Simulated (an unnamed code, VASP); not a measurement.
Sb in VASP and in the unnamed code

POSCAR

```
Sb
1.0
   -1.8947404259      1.8947404259      1.8947404259
    1.8947404259     -1.8947404259      1.8947404259
    1.8947404259      1.8947404259     -1.8947404259
Sb
1
Direct
    0.0000000000      0.0000000000      0.0000000000
```

File INCAR.step1:

```
SYSTEM = Sb
PREC = Accurate
ENCUT = 600
ISMEAR = 0
SIGMA = 0.1
LREAL = .FALSE.
LASPH = .TRUE.
NELM = 100
GGA = PE
ALGO = Normal
EDIFF = 1E-4
LWAVE = .TRUE.
LCHARG = .FALSE.
```

The input INCAR.step2:

```
SYSTEM = Sb
PREC = Accurate
ENCUT = 600
EDIFF = 1E-6
ISMEAR = 0
SIGMA = 0.1
LREAL = .FALSE.
LASPH = .TRUE.
NELM = 100
ALGO = Normal
ISIF = 3
LWAVE = .FALSE.
LCHARG = .FALSE.
METAGGA = R2SCAN
LMIXTAU = .TRUE.
IBRION = 2
NSW = 80
EDIFFG = -0.01
ISTART = 1
```

The input KPOINTS:

```
Automatic mesh
0
G
  16 16 16
  0 0 0
```

Input for the unnamed code:

```yaml
crystal:
  lattice:
    - [-1.8947404259, 1.8947404259, 1.8947404259]
    - [1.8947404259, -1.8947404259, 1.8947404259]
    - [1.8947404259, 1.8947404259, -1.8947404259]
  atoms:
    - { symbol: Sb, position: [0.0, 0.0, 0.0] }
basis:
  ecutwfc: 500
kpoints:
  mp_grid: { grid: [16, 16, 16] }
hamiltonian:
  xc: r2scan
scf:
  occupations: { method: gaussian, width: 0.1 }
output:
  forces: true
  stress: true
  eigenvalues: true
relax:
  adjacent_minimum: "off"
  f_tol: 0.01
  max_steps: 60
  cell: { stress_tol: 0.1 }
```

Alike in both runs: task relaxation of cell and atoms; functional r2SCAN; k mesh 16 × 16 × 16; occupations gaussian, width 0.1 eV; no spin polarisation.

```csv
,VASP,unnamed code
version,VASP 6.6.1,unnamed code
potentials or method,"VASP PAW PBE potentials, release 64 (Sb)","scalar-relativistic, plane waves, PAW"
plane-wave cutoff (eV),600,500
valence electrons in the cell,5,15
```

```tsv
	VASP	unnamed code	unnamed code less VASP
gap on the k mesh at the Fermi level, each at its own relaxed structure (eV)	none	none	-
relaxed volume (Å³/atom)	26.94	26.98	+0.040
relaxed length of the cell vector where the two differ most in proportion (Å)	3.271	3.273	+0.0016
```

VASP's potentials were made for PBE, not for r2SCAN. A gap of «none» marks a metal or a gap that the smearing closes. VASP's potentials hold 5 valence electrons a cell and the unnamed code's 15, so a difference there can come from the potentials and not from the codes.

Neither program's run includes spin-orbit coupling.

How long it took:

- unnamed code: 38 s of wall time on 1 thread (processor not recorded), started by `dft run input.yaml --threads 1 --pin off --max-ram 1331MiB --backend cpu --events-out ev --progress --plain --runs-dir out`.

Each run was timed once on a host shared with other jobs, which can slow it. The unnamed code's time covers its whole relaxation, of 4 steps. The unnamed code was a development build.
